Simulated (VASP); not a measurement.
# HClF2: single point with PBE+D3(BJ)

Crystal: HClF2.

```
CELL_PARAMETERS angstrom
3.67592 0.00000 0.00000
-1.83796 3.18344 0.00000
0.00000 0.00000 6.04846
ATOMIC_POSITIONS crystal
H 0.00000 0.00000 0.50000
Cl 0.00000 0.00000 0.00000
F 0.00000 0.00000 0.31281
F 0.00000 0.00000 0.68719
```

* Program: VASP 6.6.1
* Task: single point
* Functional: PBE
* Dispersion: D3(BJ)
* Potentials or basis: VASP PAW PBE potentials, release 64 (H, Cl, F)
* Cutoff: 520 eV
* k mesh: 12 × 12 × 6
* Occupations: gaussian, width 0.02 eV
* Spin: no spin polarisation

```yaml
Pressure: 0.1 GPa
Largest_force: 0.084 eV/Å
Band_gap_on_the_k_mesh: 1.07 eV
Dispersion_energy_per_atom: -0.050 eV
```

Forces in eV/Å, atoms in the order of the input:
```
H    0.000  0.000  0.000
Cl   0.000  0.000  0.000
F    0.000  0.000 -0.084
F    0.000  0.000  0.084
```

Levels at points of the mesh, in eV from the valence-band top:
```tsv
k point	band 8	band 9	band 10	band 11	band 12	band 13	band 14	band 15
(0.00, 0.00, 0.00)	-2.84	-2.84	-0.12	-0.12	3.00	6.41	9.37	10.56
(0.50, 0.00, 0.00)	-3.16	-2.91	-1.32	-0.39	3.20	9.27	10.15	11.28
(0.00, 0.00, 0.50)	-3.25	-3.19	0.00	0.00	1.07	7.35	7.68	13.40
(0.50, 0.00, 0.50)	-3.38	-3.12	-1.06	-0.25	1.36	9.72	10.05	10.96
```

It took 39 s on 1 thread of Intel(R) Xeon(R) 6975P-C (Granite Rapids), with other jobs on the host, peak memory 0.24 GiB.

A k mesh can miss the band edges.
